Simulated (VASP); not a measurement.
The system is AlAs.

```
As Al
1.0
     0.00000    2.81140    2.81140
     2.81140    0.00000    2.81140
     2.81140    2.81140    0.00000
As Al
1 1
Direct
  0.75000 0.75000 0.75000
  0.00000 0.00000 0.00000
```

Base run:

* Program: VASP 6.6.1
* Functional: r2SCAN
* Potentials or basis: VASP PAW PBE potentials, release 64 (As, Al)
* Cutoff: 550 eV
* k mesh: 8 × 8 × 8
* Occupations: fermi-dirac, width 0.05 eV
* Spin: no spin polarisation

Its results: band gap on the k mesh 1.76 eV, indirect (least direct gap 2.88 eV); pressure 2.3 GPa.

Q: After a change of settings the same cell gave: band gap on the k mesh 1.28 eV, indirect (least direct gap 2.14 eV); pressure 2.4 GPa. Which change was it?
A. functional from r2SCAN to PBE exchange alone; cutoff from 550 eV to 500 eV
B. functional from r2SCAN to BLYP; cutoff from 550 eV to 500 eV
C. functional from r2SCAN to PBEsol; cutoff from 550 eV to 500 eV

A: C.

r2SCAN gives the wider gap, since meta-GGAs in the generalised Kohn-Sham scheme recover part of the derivative discontinuity.

Caveats: the PAW data sets were made with another functional, which shifts forces and pressure a little.

Timing: 5 timed runs behind this (inputs of 2 atoms) needed 17 to 31 s of wall time each (median 18 s), on one MPI rank of various AMD EPYC and Intel Xeon processors. Among them: PBEsol single point, 17 s; PBE+D3(BJ) single point, 17 s; BLYP single point, 18 s; r2SCAN single point, 31 s. Each time covers all that its run computed. The hosts were shared, so the times are rough.
